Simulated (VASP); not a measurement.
A run of VASP 6.6.1 is set up as follows.

INCAR

```
SYSTEM = TaNiN2
ALGO = Normal
EDIFF = 1E-6
ENCUT = 520
GGA = PE
ISIF = 2
ISMEAR = -5
LASPH = .True.
LCHARG = .False.
LDAU = .True.
LDAUJ = 0 0 0
LDAUL = -1 2 -1
LDAUPRINT = 1
LDAUTYPE = 2
LDAUU = 0 5 0
LMAXMIX = 4
LREAL = .False.
LWAVE = .False.
NBANDS = 24
NELM = 150
PREC = Accurate
SIGMA = 0.1
```

Contents of KPOINTS:

```
k-points
0
Gamma
  7 7 7
  0 0 0
```

POSCAR

```
TaNiN2
1.0
    3.1244200324      0.0000002927      0.0000000912
   -1.5622102697      2.7058269738     -0.0000006765
   -0.0000000026     -1.8038833760      5.8787940015
Ta Ni N
1 1 2
Direct
    0.5000000000      0.0000000000      0.5000000000
    0.0000000000      0.0000000000      0.0000000000
    0.1059214791      0.2118429582      0.3177644373
    0.8940785209      0.7881570418      0.6822355627
```

Potentials or basis: VASP PAW PBE potentials, release 64 (Ta_pv, Ni, N).

The run is started by

```console
$ cat potpaw_PBE.64/Ta_pv/POTCAR potpaw_PBE.64/Ni/POTCAR potpaw_PBE.64/N/POTCAR > POTCAR
$ mpirun -np 1 vasp_std > vasp.out
```

Task: Estimate the largest force.

Result: 0.387 eV/Å.

Task: Predict the pressure.

Result: -1.0 GPa.

Eigenvalues of the final occupation matrices:
| site | spin | trace | eigenvalues |
| --- | --- | --- | --- |
| site 2 d | 1 | 4.30 | 0.53 0.93 0.93 0.96 0.96 |
| site 2 d | 2 | 4.30 | 0.53 0.93 0.93 0.96 0.96 |

Caveat: spin-orbit coupling is left out, which moves the levels of the heavy elements; the run has no spin polarisation; U without spin polarisation on a metal has little footing; tetrahedron occupations give inexact forces and stress in metals. Spin polarisation is off, so any magnetic state and its effect on volume and gap are missing.

Run time: the PBE+U single point behind this (4 atoms in its input) took 83 s of wall time on one MPI rank of AMD EPYC 7R43 (Zen 3). The host was shared with other jobs, which can slow a run.
